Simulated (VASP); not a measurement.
# PtSe2 in VASP: notebook

Runs on PtSe2. Level: PBE+D3(BJ). Tasks: single point.

Everything below comes from runs of VASP 6.6.1. Logs are shortened: lines on timing, memory, paths and dates and some standing lists are left out, and cuts for length are marked.

## (1) The cell of the first run

The cell holds a slab with vacuum, 3 atoms: a = 3.566 Å, b = 3.566 Å, c = 18.515 Å, α = 90.00°, β = 90.00°, γ = 120.00°.

## (2) Single point, PBE+D3(BJ)

Input file INCAR:

```
SYSTEM = PtSe2
PREC = Accurate ; ENCUT = 400
EDIFF = 1E-6 ; ISMEAR = 0
SIGMA = 0.1 ; LREAL = .FALSE.
LASPH = .TRUE. ; NELM = 120
ALGO = Normal ; ISIF = 2
LWAVE = .FALSE. ; LCHARG = .FALSE.
LDIPOL = .TRUE. ; IDIPOL = 3
DIPOL = 0.5 0.5 0.297 ; GGA = PE
IVDW = 12 ; NBANDS = 18
GGA_COMPAT = .FALSE. ; NELMDL = -8
```

Input file KPOINTS:

```
regular mesh
0
G
  9 9 1
  0 0 0
```

Input file POSCAR:

```
PtSe2
1.0
    3.5659183188      0.0000000000      0.0000000000
   -1.7829591594      3.0881758519      0.0000000000
    0.0000000000      0.0000000000     18.5146311314
Pt Se
1 2
Direct
    0.0000000000      0.0000000000      0.2974574825
    0.3333333333      0.6666666667      0.3788696130
    0.3333333333      0.6666666667      0.2160453520
```

Potentials or basis: VASP PAW PBE potentials, release 64 (Pt, Se).

On the command line:

```bash
$ cat potpaw_PBE.64/Pt/POTCAR potpaw_PBE.64/Se/POTCAR > POTCAR
$ mpirun -np 1 vasp_std > vasp.out
```

OUTCAR:

```text
SYSTEM = PtSe2
   PREC = Accurate
   ENCUT = 400
   EDIFF = 1E-6
   ISMEAR = 0
   LREAL = .FALSE.
   LASPH = .TRUE.
   NELM = 120
   ISIF = 2
   GGA = PE
   IVDW = 12
   NELMDL = -8
 IVDW          = 12

 ion  position               nearest neighbor table
   1  0.000  0.000  0.297-   2 2.55   3 2.55   2 2.55   3 2.55   2 2.55   3 2.55
   2  0.333  0.667  0.379-   1 2.55   1 2.55   1 2.55
   3  0.333  0.667  0.216-   1 2.55   1 2.55   1 2.55

  LATTYP: Found a hexagonal cell.
 ALAT       =     3.5659183188
 C/A-ratio  =     5.1921074675

  Lattice vectors:

 A1 = (   3.5659183188,   0.0000000000,   0.0000000000)
 A2 = (  -1.7829591594,   3.0881758519,   0.0000000000)
 A3 = (   0.0000000000,   0.0000000000,  18.5146311314)

Analysis of symmetry for initial positions (statically):
=====================================================================
 Subroutine PRICEL returns:
 Original cell was already a primitive cell.

 Routine SETGRP: Setting up the symmetry group for a
 hexagonal supercell.

 Subroutine GETGRP returns: Found 12 space group operations
 (whereof  6 operations were pure point group operations)
 out of a pool of 24 trial point group operations.

The static configuration has the point symmetry C_3v.
 The point group associated with its full space group is D_3h.

Analysis of symmetry for dynamics (positions and initial velocities):
=====================================================================
 Subroutine PRICEL returns:
 Original cell was already a primitive cell.

 Routine SETGRP: Setting up the symmetry group for a
 hexagonal supercell.

 Subroutine GETGRP returns: Found 12 space group operations
 (whereof  6 operations were pure point group operations)
 out of a pool of 24 trial point group operations.

The dynamic configuration has the point symmetry C_3v.
 The point group associated with its full space group is D_3h.

 Subroutine INISYM returns: Found 12 space group operations
 (whereof  6 operations are pure point group operations),
 and found     1 'primitive' translations

----------------------------------------------------------------------------------------

                                     Primitive cell

  volume of cell :     203.8865

  direct lattice vectors                    reciprocal lattice vectors
     3.565918319  0.000000000  0.000000000     0.280432671  0.161907878  0.000000000
    -1.782959159  3.088175852  0.000000000     0.000000000  0.323815757  0.000000000
     0.000000000  0.000000000 18.514631131     0.000000000  0.000000000  0.054011338

  length of vectors
     3.565918319  3.565918319 18.514631131     0.323815757  0.323815757  0.054011338

  position of ions in fractional coordinates (direct lattice)
     0.000000000  0.000000000  0.297457483
     0.333333333  0.666666667  0.378869613
     0.333333333  0.666666667  0.216045352

  ion indices of the primitive-cell ions
   primitive index   ion index
                 1           1
                 2           2
                 3           3

----------------------------------------------------------------------------------------

 KPOINTS: regular mesh

Automatic generation of k-mesh.
 Grid dimensions read from file:
 generate k-points for:    9    9    1

 Generating k-lattice:

  Cartesian coordinates                     Fractional coordinates (reciprocal lattice)
     0.031159186  0.017989764  0.000000000     0.111111111  0.000000000  0.000000000
     0.000000000  0.035979529  0.000000000     0.000000000  0.111111111  0.000000000
     0.000000000  0.000000000  0.054011338     0.000000000  0.000000000  1.000000000

  Length of vectors
     0.035979529  0.035979529  0.054011338

  Shift w.r.t. Gamma in fractional coordinates (k-lattice)
     0.000000000  0.000000000  0.000000000

 Subroutine IBZKPT returns following result:
 ===========================================

 Found     12 irreducible k-points:

 Following reciprocal coordinates:
            Coordinates               Weight
  0.000000  0.000000  0.000000      1.000000
  0.111111  0.000000  0.000000      6.000000
  0.222222  0.000000  0.000000      6.000000
  0.333333  0.000000  0.000000      6.000000
  0.444444  0.000000  0.000000      6.000000
  0.111111  0.111111  0.000000      6.000000
  0.222222  0.111111  0.000000     12.000000
  0.333333  0.111111  0.000000     12.000000
  0.444444  0.111111  0.000000      6.000000
  0.222222  0.222222  0.000000      6.000000
  0.333333  0.222222  0.000000     12.000000
  0.333333  0.333333  0.000000      2.000000
   k-points           NKPTS =     12   k-points in BZ     NKDIM =     12   number of bands    NBANDS=     18
   number of dos      NEDOS =    301   number of ions     NIONS =      3
   total plane-waves  NPLWV =  72576
   dimension x,y,z NGX =    24 NGY =   24 NGZ =  126
   dimension x,y,z NGXF=    48 NGYF=   48 NGZF=  252
   ions per type =               1   2
   NGX,Y,Z   is equivalent  to a cutoff of  11.19, 11.19, 11.31 a.u.
   NGXF,Y,Z  is equivalent  to a cutoff of  22.38, 22.38, 22.63 a.u.
 SYSTEM =  PtSe2
   PREC   = accura    normal or accurate (medium, high low for compatibility)
   ISTART =      0    job   : 0-new  1-cont  2-samecut
   ICHARG =      2    charge: 1-file 2-atom 10-const
   ISPIN  =      1    spin polarized calculation?
   LNONCOLLINEAR =      F non collinear calculations
   LSORBIT =      F    spin-orbit coupling
   LASPH  =      T    aspherical Exc in radial PAW
   ENCUT  =  400.0 eV  29.40 Ry    5.42 a.u.   5.82  5.82 30.19*2*pi/ulx,y,z
   NELM   =    120;   NELMIN=  2; NELMDL= -8     # of ELM steps
   EDIFF  = 0.1E-05   stopping-criterion for ELM
   LREAL  =      F    real-space projection
   EDIFFG = 0.1E-04   stopping-criterion for IOM
   NSW    =      0    number of steps for IOM
   IBRION =     -1    ionic relax: 0-MD 1-quasi-New 2-CG
   NFREE  =      0    steps in history (QN), initial steepest desc. (CG)
   ISIF   =      2    stress and relaxation
   ISYM   =      2    0-nonsym 1-usesym 2-fastsym
   POTIM  = 0.5000    time-step for ionic-motion
   TEBEG  =    0.0;   TEEND  =   0.0 temperature during run
   PSTRESS=    0.0 pullay stress
   NELECT =      22.0000    total number of electrons
   NUPDOWN=      -1.0000    fix difference up-down
   EMIN   =  10.00;   EMAX   =-10.00  energy-range for DOS
   EFERMI =   0.00;   METHOD = LEGACY
   ISMEAR =     0;   SIGMA  =   0.10  broadening in eV -4-tet -1-fermi 0-gaus
   EFERMI_NEDOS =   21; number of points for ismear=-14 and -15
   IALGO  =     38    algorithm
   IMIX   =      4    mixing-type and parameters
     AMIX     =   0.40;   BMIX     =  1.00
     AMIX_MAG =   1.60;   BMIX_MAG =  1.00
  volume/ion in A,a.u.               =      67.96       458.63
  Fermi-wavevector in a.u.,A,eV,Ry     =   0.779387  1.472827  8.264769  0.607443
  Thomas-Fermi vector in A             =   1.882480
   LORBIT       =      0    0 simple, 1 ext, 2 COOP (PROOUT), +10 PAW based schemes
   GGA     = PE    functional components
   LHFCALC =     F    Hartree Fock is set to
   AEXX    =    0.0000 exact exchange contribution
   IVDW    =    12    specifies the selected vdW correction
   LEPSILON=     F    determine dielectric tensor
   LRPA    =     F    only Hartree local field effects (RPA)
 non-spin polarized calculation
 Gauss-broadening in eV      SIGMA  =   0.10
  energy-cutoff  :      400.00
  volume of cell :      203.89
 maximum number of plane-waves:      3736
 NGX is ok and might be reduce to    24
   NGX = 11   NGY = 11   NGZ = 61

 dipolmoment           0.000000      0.000000      0.000012 electrons x Angstroem

 number of electron      21.9999999 magnetization

 dipolmoment           0.000000      0.000000     -0.000009 electrons x Angstroem

 Free energy of the ion-electron system (eV)
  ---------------------------------------------------
  ext. energy  EPLUGINS =         0.00000000
  ---------------------------------------------------
  free energy    TOTEN  =       -12.91176863 eV

  energy without entropy =      -12.89563517  energy(sigma->0) =      -12.90370190

 E-fermi :  -1.4448     XC(G=0):  -3.9532

 val. band max:       -1.4787389990   @ k =   0.2222   0.0000   0.0000
 cond. band min:      -1.4089867531   @ k =   0.1111   0.1111   0.0000
 fundamental gap:      0.0697522460
 Fermi energy:        -1.4448241421

 k-point     1 :       0.0000    0.0000    0.0000
  band No.  band energies     occupation
      1     -16.5405      2.00000
      2     -15.0392      2.00000
      3      -7.8959      2.00000
      4      -6.2684      2.00000
      5      -6.2684      2.00000
      6      -5.7238      2.00000
[... 10 lines left out ...]
     17       3.9245      0.00000
     18       4.6475      0.00000

 k-point     2 :       0.1111    0.0000    0.0000
  band No.  band energies     occupation
      1     -16.4197      2.00000
      2     -14.9804      2.00000
      3      -7.7517      2.00000
      4      -6.4725      2.00000
      5      -6.1450      2.00000
      6      -5.8663      2.00000
[... 10 lines left out ...]
     17       4.1062      0.00000
     18       5.1858      0.00000

 k-point     3 :       0.2222    0.0000    0.0000
  band No.  band energies     occupation
      1     -16.0916      2.00000
      2     -14.8236      2.00000
      3      -7.4549      2.00000
      4      -6.8812      2.00000
      5      -6.1814      2.00000
      6      -6.1045      2.00000
[... 10 lines left out ...]
     17       4.4725      0.00000
     18       5.2566      0.00000

 k-point     4 :       0.3333    0.0000    0.0000
  band No.  band energies     occupation
      1     -15.6689      2.00000
      2     -14.6297      2.00000
      3      -7.7510      2.00000
      4      -6.7568      2.00000
      5      -6.5278      2.00000
      6      -6.3723      2.00000
[... 10 lines left out ...]
     17       5.0083      0.00000
     18       5.3168      0.00000

 k-point     5 :       0.4444    0.0000    0.0000
  band No.  band energies     occupation
      1     -15.3539      2.00000
      2     -14.4922      2.00000
      3      -8.1520      2.00000
      4      -6.7740      2.00000
      5      -6.6773      2.00000
      6      -6.5319      2.00000
[... 10 lines left out ...]
     17       5.4186      0.00000
     18       5.9149      0.00000

 k-point     6 :       0.1111    0.1111    0.0000
  band No.  band energies     occupation
      1     -16.1948      2.00000
      2     -14.8722      2.00000
      3      -7.5059      2.00000
      4      -6.7940      2.00000
      5      -6.1168      2.00000
      6      -6.0065      2.00000
[... 10 lines left out ...]
     17       4.4016      0.00000
     18       5.5028      0.00000

 k-point     7 :       0.2222    0.1111    0.0000
  band No.  band energies     occupation
      1     -15.8155      2.00000
      2     -14.6946      2.00000
      3      -7.4872      2.00000
      4      -6.8811      2.00000
      5      -6.5776      2.00000
      6      -6.1218      2.00000
[... 10 lines left out ...]
     17       4.8990      0.00000
     18       5.6290      0.00000

 k-point     8 :       0.3333    0.1111    0.0000
  band No.  band energies     occupation
      1     -15.4363      2.00000
      2     -14.5242      2.00000
      3      -7.8980      2.00000
      4      -6.9978      2.00000
      5      -6.6500      2.00000
      6      -6.1504      2.00000
[... 10 lines left out ...]
     17       5.5082      0.00000
     18       5.6353      0.00000

 k-point     9 :       0.4444    0.1111    0.0000
  band No.  band energies     occupation
      1     -15.2709      2.00000
      2     -14.4525      2.00000
      3      -8.0859      2.00000
      4      -7.1667      2.00000
      5      -6.6531      2.00000
      6      -6.1432      2.00000
[... 10 lines left out ...]
     17       5.7599      0.00000
     18       6.0719      0.00000

 k-point    10 :       0.2222    0.2222    0.0000
  band No.  band energies     occupation
      1     -15.4708      2.00000
      2     -14.5361      2.00000
      3      -7.6779      2.00000
      4      -7.1072      2.00000
      5      -6.6253      2.00000
      6      -5.9541      2.00000
[... 10 lines left out ...]
     17       5.1466      0.00000
     18       5.9163      0.00000

 k-point    11 :       0.3333    0.2222    0.0000
  band No.  band energies     occupation
      1     -15.2239      2.00000
      2     -14.4245      2.00000
      3      -7.7649      2.00000
      4      -7.4534      2.00000
      5      -6.5400      2.00000
      6      -5.6792      2.00000
[... 10 lines left out ...]
     17       5.8790      0.00000
     18       6.8726      0.00000

 k-point    12 :       0.3333    0.3333    0.0000
  band No.  band energies     occupation
      1     -15.1382      2.00000
      2     -14.3831      2.00000
      3      -7.6282      2.00000
      4      -7.5617      2.00000
      5      -6.3412      2.00000
      6      -6.2344      2.00000
[... 10 lines left out ...]
     17       7.0135      0.00000
     18       7.1053      0.00000

------------------------ aborting loop because EDIFF is reached ----------------------------------------

 vacuum level on the upper side and lower side of the slab       (xc-potential included)        -0.198        -0.199

 Edisp (eV)   -0.93603

 E8    (eV) :    -0.4274

  FORCE on cell =-STRESS in cart. coord.  units (eV):
  Direction    XX          YY          ZZ          XY          YZ          ZX
  --------------------------------------------------------------------------------------
  -------------------------------------------------------------------------------------
  Total      -0.01965    -0.01965     0.06792     0.00000     0.00000     0.00000
  in kB      -0.15445    -0.15445     0.53370     0.00000     0.00000     0.00000
  external pressure =        0.07 kB  Pullay stress =        0.00 kB

 VOLUME and BASIS-vectors are now :
 -----------------------------------------------------------------------------
  energy-cutoff  :      400.00
  volume of cell :      203.89
      direct lattice vectors                 reciprocal lattice vectors
     3.565918319  0.000000000  0.000000000     0.280432671  0.161907878  0.000000000
    -1.782959159  3.088175852  0.000000000     0.000000000  0.323815757  0.000000000
     0.000000000  0.000000000 18.514631131     0.000000000  0.000000000  0.054011338

 POSITION                                       TOTAL-FORCE (eV/Angst)
 -----------------------------------------------------------------------------------
      0.00000      0.00000      5.50732        -0.000000      0.000000      0.000000
     -0.00000      2.05878      7.01463         0.000000      0.000000      0.034301
     -0.00000      2.05878      4.00000         0.000000     -0.000000     -0.034301
 -----------------------------------------------------------------------------------
    total drift:                                0.000001     -0.000000     -0.000167

  FREE ENERGIE OF THE ION-ELECTRON SYSTEM (eV)
  ---------------------------------------------------
  free  energy   TOTEN  =       -13.8477987615 eV

  energy  without entropy=      -13.8316652999  energy(sigma->0) =      -13.83973203

 vacuum level on the upper side and lower side of the slab         3.176         3.174
```

Run time: 58 s. Hardware: 1 thread of Intel Xeon 8259CL, shared host; peak memory 0.26 GiB.

What came out:

* Free energy: -13.8478 eV
* Largest force: 0.034 eV/Å
* Band gap on the k mesh: zero (band 11 reaches -0.77 eV, above the bottom of band 12 at -1.48 eV)
* Dispersion energy per atom: -0.312 eV

Forces in eV/Å, atoms in the order of the input:
```
Pt   0.000  0.000  0.000
Se   0.000  0.000  0.034
Se   0.000  0.000 -0.034
```

Levels at points of the mesh, in eV from the Fermi level:
| k point | band 8 | band 9 | band 10 | band 11 | band 12 | band 13 | band 14 | band 15 |
| --- | --- | --- | --- | --- | --- | --- | --- | --- |
| (0.00, 0.00, 0.00) | -2.65 | -1.75 | 0.68 | 0.68 | 0.90 | 0.90 | 2.86 | 4.36 |

Caveat: spin-orbit coupling is left out, which moves the levels of the heavy elements.

## (3) Single point, PBE+D3(BJ)

This run uses another cell than the first one, of 116.76 Å³/atom, 1.718 times its volume.

Input file INCAR:

```
ALGO     = Normal         # electronic algorithm
DIPOL    = 0.5 0.5 0.500
EDIFF    = 1E-6           # SCF threshold, eV
ENCUT    = 400            # plane-wave cutoff, eV
GGA      = PE             # functional
GGA_COMPAT= F            
IDIPOL   = 3            
ISIF     = 2              # what is computed and relaxed
ISMEAR   = 0              # smearing method
IVDW     = 12             # dispersion correction
LASPH    = T              # aspherical terms in the spheres
LCHARG   = T              # write CHGCAR
LDIPOL   = T            
LELF     = T              # ELF
LREAL    = F              # projectors in reciprocal space
LVACPOTAV= T            
LVHAR    = T            
LWAVE    = F              # write WAVECAR
NBANDS   = 18             # bands
NELM     = 120            # most SCF steps
NELMDL   = -8           
PREC     = Accurate       # precision mode
SIGMA    = 0.1            # smearing width, eV
```

Input file KPOINTS:

```
k-points
0
Gamma
  9 9 1
```

Input file POSCAR:

```
PtSe2
1.0
    3.5551525424      0.0000000000      0.0000000000
   -1.7775762712      3.0788524161      0.0000000000
    0.0000000000      0.0000000000     32.0000000000
Pt Se
1 2
Direct
    0.0000000000      0.0000000000      0.5000000000
    0.3333333333      0.6666666667      0.5474407567
    0.3333333333      0.6666666667      0.4525592433
```

Potentials or basis: VASP PAW PBE potentials, release 64 (Pt, Se).

On the command line:

```bash
$ cat potpaw_PBE.64/Pt/POTCAR potpaw_PBE.64/Se/POTCAR > POTCAR
$ mpirun -np 1 vasp_std > vasp.out
```

It took 2 min on 1 thread of Intel Xeon 8259CL, shared host; peak memory 0.37 GiB.

The run converged. Its results:

```yaml
Free_energy: -13.8469 eV
Largest_force: 0.004 eV/Å
Band_gap_on_the_k_mesh: zero (band 11 reaches -2.15 eV, above the bottom of band 12 at -2.89 eV)
Dispersion_energy_per_atom: -0.313 eV
```

Forces in eV/Å, atoms in the order of the input:
```
Pt   0.000  0.000  0.000
Se   0.000  0.000 -0.004
Se   0.000  0.000  0.004
```

Levels at points of the mesh, in eV from the Fermi level:
```
           k point  band 8  band 9  band 10  band 11  band 12  band 13  band 14  band 15
(0.00, 0.00, 0.00)   -2.67   -1.81     0.69     0.69     0.91     0.91     2.90     4.36
```

Caveat: spin-orbit coupling is left out, which moves the levels of the heavy elements.

(Part 1 of 2 ends here.)
